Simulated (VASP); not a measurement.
A run of VASP 6.6.1 is set up as follows.

File INCAR:

```
PREC = Accurate
ENCUT = 500
EDIFF = 1E-7
ISMEAR = 0
SIGMA = 0.1
LREAL = False
LASPH = True
NELM = 120
ALGO = Normal
ISIF = 3
LWAVE = False
LCHARG = False
GGA = PE
IBRION = 2
NSW = 100
EDIFFG = -0.01
GGA_COMPAT = False
NELMIN = 4
```

Contents of KPOINTS:

```
regular mesh
0
Gamma
  12 12 6
```

Contents of POSCAR:

```
Ga2SeS2
1.0
    4.4439950860      0.0000000000      0.0000000000
   -2.2219975430      3.8486126388      0.0000000000
    0.0000000000      0.0000000000      7.7372957670
Ga Se S
2 1 2
Direct
    0.0000000000      0.0000000000      0.6923567544
    0.0000000000      0.0000000000      0.3076432456
    0.0000000000      0.0000000000      0.0000000000
    0.3333333333      0.6666666667      0.5000000000
    0.6666666667      0.3333333333      0.5000000000
```

Potentials or basis: VASP PAW PBE potentials, release 64 (Ga_d, Se, S).

Launch:

```sh
$ cat potpaw_PBE.64/Ga_d/POTCAR potpaw_PBE.64/Se/POTCAR potpaw_PBE.64/S/POTCAR > POTCAR
$ mpirun -np 1 vasp_std > vasp.out
```

Task: Estimate the relaxed cell.

Result: a = 4.485 Å, b = 4.485 Å, c = 7.563 Å, α = 90.00°, β = 90.00°, γ = 120.00°.

Task: Predict the band gap on the k mesh.

Result: Zero (bands 22 and 23 overlap by 1.23 eV).

The path:
| step | energy change (eV) | largest force (eV/Å) | pressure (GPa) | volume (Å³) |
| --- | --- | --- | --- | --- |
| 1 | 0.0000 | 0.1864 | -0.05 | 132.33 |
| 2 | -0.0050 | 0.1530 | -0.03 | 132.17 |
| 3 | -0.0141 | 0.0515 | 0.05 | 131.65 |
| 4 | -0.0048 | 0.2133 | 0.29 | 130.55 |
| 5 | -0.0155 | 0.0048 | 0.11 | 131.38 |
| 6 | -0.0155 | 0.0030 | 0.11 | 131.35 |
| 7 | -0.0156 | 0.0055 | -0.07 | 132.00 |
| 8 | -0.0157 | 0.0044 | 0.00 | 131.77 |

Run time: a run of the PBE cell relaxation behind this (5 atoms in its input) needed 10 min of wall time on one MPI rank of Intel Xeon 6975P-C (Granite Rapids). The host was shared, so the time is rough.
